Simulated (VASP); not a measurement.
# BaTiO3 (Pm-3m) in VASP: further runs, part 2 of 2

VASP 6.6.1.

### 3 Single point, PBEsol

File INCAR:

```
  PREC = Accurate
  ENCUT = 600
  EDIFF = 1E-6
  ISMEAR = 0
  SIGMA = 0.1
  LREAL = False
  LASPH = True
  NELM = 120
  ALGO = Normal
  ISIF = 2
  LWAVE = False
  LCHARG = True
  GGA = PS
  LELF = True
  LVHAR = True
  NBANDS = 28
  GGA_COMPAT = False
```

File KPOINTS:

```
regular mesh
0
Gamma
  4 4 4
```

File POSCAR:

```
BaTiO3
1.0
    3.9701864722      0.0000000000      0.0000000000
    0.0000000000      3.9701864722      0.0000000000
    0.0000000000      0.0000000000      3.9701864722
Ba O Ti
1 3 1
Direct
    0.0000000000      0.0000000000      0.0000000000
    0.5000000000      0.5000000000      0.0000000000
    0.0000000000      0.5000000000      0.5000000000
    0.5000000000      0.0000000000      0.5000000000
    0.5000000000      0.5000000000      0.5000000000
```

Potentials or basis: VASP PAW PBE potentials, release 64 (Ba_sv, O, Ti_sv).

Started as:

```
> cat potpaw_PBE.64/Ba_sv/POTCAR potpaw_PBE.64/O/POTCAR potpaw_PBE.64/Ti_sv/POTCAR > POTCAR
> mpirun -np 1 vasp_std > vasp.out
```

OUTCAR:

```text
PREC = Accurate
   ENCUT = 600
   EDIFF = 1E-6
   ISMEAR = 0
   LREAL = False
   LASPH = True
   NELM = 120
   ISIF = 2
   GGA = PS

 ion  position               nearest neighbor table
   1  0.000  0.000  0.000-   2 2.81   3 2.81   4 2.81   3 2.81   4 2.81   2 2.81   3 2.81   3 2.81
                             2 2.81   4 2.81   4 2.81   2 2.81   5 3.44   5 3.44   5 3.44   5 3.44
   2  0.500  0.500  0.000-   5 1.99   5 1.99   1 2.81   1 2.81   1 2.81   1 2.81
   3  0.000  0.500  0.500-   5 1.99   5 1.99   1 2.81   1 2.81   1 2.81   1 2.81
   4  0.500  0.000  0.500-   5 1.99   5 1.99   1 2.81   1 2.81   1 2.81   1 2.81
   5  0.500  0.500  0.500-   2 1.99   3 1.99   4 1.99   2 1.99   4 1.99   3 1.99   1 3.44   1 3.44
                             1 3.44   1 3.44   1 3.44   1 3.44   1 3.44   1 3.44

  LATTYP: Found a simple cubic cell.
 ALAT       =     3.9701864722

  Lattice vectors:

 A1 = (   3.9701864722,   0.0000000000,   0.0000000000)
 A2 = (   0.0000000000,   3.9701864722,   0.0000000000)
 A3 = (   0.0000000000,   0.0000000000,   3.9701864722)

Analysis of symmetry for initial positions (statically):
=====================================================================
 Subroutine PRICEL returns:
 Original cell was already a primitive cell.

 Routine SETGRP: Setting up the symmetry group for a
 simple cubic supercell.

 Subroutine GETGRP returns: Found 48 space group operations
 (whereof 48 operations were pure point group operations)
 out of a pool of 48 trial point group operations.

The static configuration has the point symmetry O_h .

Analysis of symmetry for dynamics (positions and initial velocities):
=====================================================================
 Subroutine PRICEL returns:
 Original cell was already a primitive cell.

 Routine SETGRP: Setting up the symmetry group for a
 simple cubic supercell.

 Subroutine GETGRP returns: Found 48 space group operations
 (whereof 48 operations were pure point group operations)
 out of a pool of 48 trial point group operations.

The dynamic configuration has the point symmetry O_h .

[... 111 lines left out ...]
  Fermi-wavevector in a.u.,A,eV,Ry     =   1.410210  2.664911 27.057817  1.988693
  Thomas-Fermi vector in A             =   2.532187
   LORBIT       =      0    0 simple, 1 ext, 2 COOP (PROOUT), +10 PAW based schemes
   GGA     = PS    functional components
   LHFCALC =     F    Hartree Fock is set to
   AEXX    =    0.0000 exact exchange contribution
   IVDW    =     0    specifies the selected vdW correction
   LEPSILON=     F    determine dielectric tensor
   LRPA    =     F    only Hartree local field effects (RPA)
 non-spin polarized calculation
 Gauss-broadening in eV      SIGMA  =   0.10
  energy-cutoff  :      600.00
  volume of cell :       62.58
 maximum number of plane-waves:      2176
 NGX is ok and might be reduce to    32
   NGX = 15   NGY = 15   NGZ = 15

 number of electron      39.9999981 magnetization

 Free energy of the ion-electron system (eV)
  ---------------------------------------------------
  ext. energy  EPLUGINS =         0.00000000
  ---------------------------------------------------
  free energy    TOTEN  =       -41.96484017 eV

  energy without entropy =      -41.96484017  energy(sigma->0) =      -41.96484017

 E-fermi :   4.3776     XC(G=0): -11.6463

 val. band max:        3.8838906609   @ k =   0.5000   0.5000   0.5000
 cond. band min:       5.6102749955   @ k =   0.0000   0.0000   0.0000
 fundamental gap:      1.7263843346
 Fermi energy:         4.3776226549

 k-point     1 :       0.0000    0.0000    0.0000
  band No.  band energies     occupation
      1     -52.4095      2.00000
      2     -28.7467      2.00000
      3     -28.7467      2.00000
      4     -28.7467      2.00000
      5     -20.8244      2.00000
      6     -12.9869      2.00000
[... 299 lines left out ...]
     27      11.8552      0.00000
     28      11.8552      0.00000

------------------------ aborting loop because EDIFF is reached ----------------------------------------

  FORCE on cell =-STRESS in cart. coord.  units (eV):
  Direction    XX          YY          ZZ          XY          YZ          ZX
  --------------------------------------------------------------------------------------
  -------------------------------------------------------------------------------------
  Total        0.7376995      0.7376995      0.7376995      0.0000000      0.0000000     -0.0000000
  in kB       18.8867543     18.8867543     18.8867543      0.0000000      0.0000000     -0.0000000
  external PRESSURE =      18.8867543 kB  Pullay stress =       0.0000000 kB

 VOLUME and BASIS-vectors are now :
 -----------------------------------------------------------------------------
  energy-cutoff  :      600.00
  volume of cell :       62.58
      direct lattice vectors                 reciprocal lattice vectors
     3.970186472  0.000000000  0.000000000     0.251877338  0.000000000  0.000000000
     0.000000000  3.970186472  0.000000000     0.000000000  0.251877338  0.000000000
     0.000000000  0.000000000  3.970186472     0.000000000  0.000000000  0.251877338

 POSITION                                       TOTAL-FORCE (eV/Angst)
 -----------------------------------------------------------------------------------
      0.00000      0.00000      0.00000         0.000000      0.000000      0.000000
      1.98509      1.98509      0.00000         0.000000      0.000000      0.000000
      0.00000      1.98509      1.98509         0.000000      0.000000      0.000000
      1.98509      0.00000      1.98509         0.000000      0.000000      0.000000
      1.98509      1.98509      1.98509         0.000000      0.000000      0.000000
 -----------------------------------------------------------------------------------
    total drift:                                0.000000     -0.000000     -0.000000

  FREE ENERGIE OF THE ION-ELECTRON SYSTEM (eV)
  ---------------------------------------------------
  free  energy   TOTEN  =       -41.9648401713 eV

  energy  without entropy=      -41.9648401713  energy(sigma->0) =      -41.96484017
```

OSZICAR:

```text
N       E                     dE             d eps       ncg     rms          rms(c)
DAV:   1     0.485019786904E+03    0.48502E+03   -0.22313E+04   560   0.173E+03
DAV:   2     0.446838586770E+01   -0.48055E+03   -0.45481E+03   612   0.465E+02
DAV:   3    -0.491676523109E+02   -0.53636E+02   -0.53002E+02   772   0.150E+02
DAV:   4    -0.521446181995E+02   -0.29770E+01   -0.29705E+01   832   0.298E+01
DAV:   5    -0.522299043210E+02   -0.85286E-01   -0.85260E-01   736   0.419E+00    0.231E+01
DAV:   6    -0.421770164329E+02    0.10053E+02   -0.52080E+01   728   0.653E+01    0.975E+00
DAV:   7    -0.420871649077E+02    0.89852E-01   -0.79936E+00   712   0.202E+01    0.668E+00
DAV:   8    -0.419805187181E+02    0.10665E+00   -0.11477E+00   680   0.983E+00    0.238E+00
DAV:   9    -0.419777647930E+02    0.27539E-02   -0.18707E-01   660   0.313E+00    0.103E+00
DAV:  10    -0.419683145910E+02    0.94502E-02   -0.68283E-02   712   0.205E+00    0.560E-01
DAV:  11    -0.419653502609E+02    0.29643E-02   -0.21192E-02   800   0.121E+00    0.165E-01
DAV:  12    -0.419648446424E+02    0.50562E-03   -0.20244E-03   656   0.435E-01    0.606E-02
DAV:  13    -0.419649043894E+02   -0.59747E-04   -0.70434E-04   792   0.180E-01    0.668E-02
DAV:  14    -0.419648399361E+02    0.64453E-04   -0.24256E-04   608   0.907E-02    0.237E-02
DAV:  15    -0.419648403275E+02   -0.39140E-06   -0.10781E-05   652   0.236E-02    0.641E-03
DAV:  16    -0.419648401713E+02    0.15619E-06   -0.64038E-06   620   0.157E-02
   1 F= -.41964840E+02 E0= -.41964840E+02  d E =-.694162E-13
```

stdout:

```text
POSCAR found type information on POSCAR BaO Ti
 POSCAR found :  3 types and       5 ions
 scaLAPACK will be used
 -----------------------------------------------------------------------------
|                                                                             |
|                                                                             |
|     You enforced a specific xc type in the INCAR file but a different       |
|     I HOPE YOU KNOW WHAT YOU ARE DOING!                                     |
|                                                                             |
 -----------------------------------------------------------------------------

 LDA part: xc-table for (Slater+PW92), standard interpolation
 POSCAR, INCAR and KPOINTS ok, starting setup
 FFT: planning ... GRIDC
 FFT: planning ... GRID_SOFT
 FFT: planning ... GRID
 WAVECAR not read
 entering main loop
```

Wall time 18 s (1 thread of Intel Xeon (Emerald Rapids), shared host); peak memory 0.19 GiB.

Results:

```yaml
Free_energy: -41.9648 eV
Pressure: 1.9 GPa
Band_gap_on_the_k_mesh: 1.73 eV (least direct gap 1.85 eV)
```

Caveat: the PAW data sets were made with another functional, which shifts forces and pressure a little; spin-orbit coupling is left out, which moves the levels of the heavy elements. A k mesh can miss the band edges.

### 4 Single point, PBEsol

File INCAR:

```
SYSTEM = BaTiO3
PREC = Accurate
ENCUT = 600
EDIFF = 1E-6
ISMEAR = 0
SIGMA = 0.02
LREAL = .FALSE.
LASPH = .TRUE.
NELM = 120
ALGO = Normal
ISIF = 2
LWAVE = .FALSE.
LCHARG = .TRUE.
GGA = PS
LELF = .TRUE.
LVHAR = .TRUE.
NBANDS = 28
GGA_COMPAT = .FALSE.
```

File KPOINTS:

```
Automatic mesh
0
G
  8 8 8
  0 0 0
```

POSCAR is that of step 3.

Potentials or basis: VASP PAW PBE potentials, release 64 (Ba_sv, O, Ti_sv).

Started as:

```
> cat potpaw_PBE.64/Ba_sv/POTCAR potpaw_PBE.64/O/POTCAR potpaw_PBE.64/Ti_sv/POTCAR > POTCAR
> mpirun -np 1 vasp_std > vasp.out
```

OUTCAR:

```text
SYSTEM = BaTiO3
   PREC = Accurate
   ENCUT = 600
   EDIFF = 1E-6
   ISMEAR = 0
   LREAL = .FALSE.
   LASPH = .TRUE.
   NELM = 120
   ISIF = 2
   GGA = PS

 ion  position               nearest neighbor table
   1  0.000  0.000  0.000-   2 2.81   3 2.81   4 2.81   3 2.81   4 2.81   2 2.81   3 2.81   3 2.81
                             2 2.81   4 2.81   4 2.81   2 2.81   5 3.44   5 3.44   5 3.44   5 3.44
   2  0.500  0.500  0.000-   5 1.99   5 1.99   1 2.81   1 2.81   1 2.81   1 2.81
   3  0.000  0.500  0.500-   5 1.99   5 1.99   1 2.81   1 2.81   1 2.81   1 2.81
   4  0.500  0.000  0.500-   5 1.99   5 1.99   1 2.81   1 2.81   1 2.81   1 2.81
[... 952 lines left out ...]
  Total        0.7088347      0.7088347      0.7088347      0.0000000      0.0000000     -0.0000000
  in kB       18.1477519     18.1477519     18.1477519      0.0000000      0.0000000     -0.0000000
  external PRESSURE =      18.1477519 kB  Pullay stress =       0.0000000 kB

 VOLUME and BASIS-vectors are now :
 -----------------------------------------------------------------------------
  energy-cutoff  :      600.00
  volume of cell :       62.58
      direct lattice vectors                 reciprocal lattice vectors
     3.970186472  0.000000000  0.000000000     0.251877338  0.000000000  0.000000000
     0.000000000  3.970186472  0.000000000     0.000000000  0.251877338  0.000000000
     0.000000000  0.000000000  3.970186472     0.000000000  0.000000000  0.251877338

 POSITION                                       TOTAL-FORCE (eV/Angst)
 -----------------------------------------------------------------------------------
      0.00000      0.00000      0.00000         0.000000      0.000000      0.000000
      1.98509      1.98509      0.00000         0.000000      0.000000      0.000000
      0.00000      1.98509      1.98509         0.000000      0.000000      0.000000
      1.98509      0.00000      1.98509         0.000000      0.000000      0.000000
      1.98509      1.98509      1.98509         0.000000      0.000000      0.000000
 -----------------------------------------------------------------------------------
    total drift:                                0.000000     -0.000000     -0.000000

  FREE ENERGIE OF THE ION-ELECTRON SYSTEM (eV)
  ---------------------------------------------------
  free  energy   TOTEN  =       -41.9826530998 eV

  energy  without entropy=      -41.9826530998  energy(sigma->0) =      -41.98265310
```

OSZICAR:

```text
N       E                     dE             d eps       ncg     rms          rms(c)
DAV:   1     0.462149413977E+03    0.46215E+03   -0.22422E+04  1960   0.173E+03
DAV:   2     0.879260217669E+00   -0.46127E+03   -0.43754E+03  2176   0.457E+02
DAV:   3    -0.496740951186E+02   -0.50553E+02   -0.49594E+02  2764   0.142E+02
DAV:   4    -0.521657962898E+02   -0.24917E+01   -0.24858E+01  2904   0.275E+01
DAV:   5    -0.522312274912E+02   -0.65431E-01   -0.65414E-01  2636   0.360E+00    0.231E+01
DAV:   6    -0.422032252417E+02    0.10028E+02   -0.52111E+01  2672   0.658E+01    0.975E+00
DAV:   7    -0.421209699549E+02    0.82255E-01   -0.83601E+00  2508   0.208E+01    0.682E+00
DAV:   8    -0.419833645386E+02    0.13761E+00   -0.99322E-01  2344   0.928E+00    0.248E+00
DAV:   9    -0.419993748031E+02   -0.16010E-01   -0.18690E-01  2404   0.274E+00    0.116E+00
DAV:  10    -0.419840468783E+02    0.15328E-01   -0.86719E-02  2392   0.268E+00    0.371E-01
DAV:  11    -0.419827805159E+02    0.12664E-02   -0.82816E-03  2976   0.680E-01    0.728E-02
DAV:  12    -0.419828044123E+02   -0.23896E-04   -0.21346E-03  2408   0.461E-01    0.122E-01
DAV:  13    -0.419826510204E+02    0.15339E-03   -0.48577E-04  2656   0.172E-01    0.126E-02
DAV:  14    -0.419826623011E+02   -0.11281E-04   -0.47004E-05  2240   0.641E-02    0.328E-02
DAV:  15    -0.419826550756E+02    0.72255E-05   -0.87525E-06  2168   0.322E-02    0.106E-02
DAV:  16    -0.419826530496E+02    0.20259E-05   -0.59419E-06  2344   0.200E-02    0.317E-03
DAV:  17    -0.419826530998E+02   -0.50130E-07   -0.46248E-07  1240   0.529E-03
   1 F= -.41982653E+02 E0= -.41982653E+02  d E =-.594475E-16
```

Wall time 58 s (1 thread of Intel Xeon 8481C, shared host); peak memory 0.23 GiB.

Results:

```yaml
Free_energy: -41.9827 eV
Pressure: 1.8 GPa
Band_gap_on_the_k_mesh: 1.75 eV (least direct gap 1.87 eV)
```

Levels at points of the mesh, in eV from the valence-band top:
```
           k point  band 17  band 18  band 19  band 20  band 21  band 22  band 23  band 24
(0.00, 0.00, 0.00)    -1.15    -0.12    -0.12    -0.12     1.75     1.75     1.75     4.10
(0.50, 0.00, 0.00)    -1.88    -1.88    -0.72    -0.72     1.92     3.61     3.61     4.11
(0.50, 0.50, 0.00)    -1.73    -0.86    -0.86    -0.10     3.62     3.62     4.04     4.99
(0.50, 0.50, 0.50)    -2.41     0.00     0.00     0.00     4.32     4.32     4.32     6.74
```

Caveat: the PAW data sets were made with another functional, which shifts forces and pressure a little; spin-orbit coupling is left out, which moves the levels of the heavy elements.
